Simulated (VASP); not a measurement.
Runs of VASP 6.6.1 on Na. It takes space group Im-3m (No. 229, cubic). The conventional cell has a = 4.208 Å, b = 4.208 Å, c = 4.208 Å, α = 90.00°, β = 90.00°, γ = 90.00°. Na (site symmetry m-3m) has 14 Na at 3.64 to 4.21 Å within 4.8 Å. 

| level | spin | fixed moment (μB) | k mesh | cutoff (eV) | k mesh for the DOS | occupations for the DOS | gap on the mesh (eV) | pressure (GPa) | moment (μB) |
| --- | --- | --- | --- | --- | --- | --- | --- | --- | --- |
| r2SCAN | off | - | 8 × 8 × 8 | 550 | - | - | none | 0.2 | - |
| PBE | off | - | 4 × 6 × 4 | 500 | - | - | none | 0.0 | - |
| PBE | off | - | 9 × 3 × 5 | 500 | - | - | none | (b) | - |
| PBE | collinear | - | 8 × 8 × 8 | 500 | - | - | none | (a) | 0.00 |
| PBE | collinear | 5.0 | 6 × 2 × 5, shifted | 500 | - | - | - | 3.2 | 5.00 |
| PBE | collinear | - | 8 × 8 × 8 | 400 | 12 × 12 × 12 | tetrahedron | - | - | 0.00 |

Alike in all rows: task single point; potentials or basis VASP PAW PBE potentials, release 64 (Na_pv); cell as given; smearing gaussian 0.1 eV.

**Question.** Estimate the missing entries.

**Answer.** (a) -0.1; (b) -0.2.

Caveats: some runs use coarse meshes; the PAW data sets were made with another functional, which shifts forces and pressure a little (at least some runs); the total moment is fixed, so each spin has its own Fermi level and the state may be an excited one (at least some runs).

A gap of «none» marks levels without a gap at the run's occupations.

Timing: 6 timed runs behind this took 8.6 s to 2.5 min of wall time each (median 19 s), on one MPI rank of Intel Xeon (Emerald Rapids) or Intel Xeon 8481C. Of these: PBE single point (4 runs), 8.6 s to 2.5 min each; r2SCAN single point, 41 s. Launch command: `mpirun -np 1 vasp_std > vasp.out`. This isn't a like-for-like benchmark. The hosts were shared, so the times are rough.
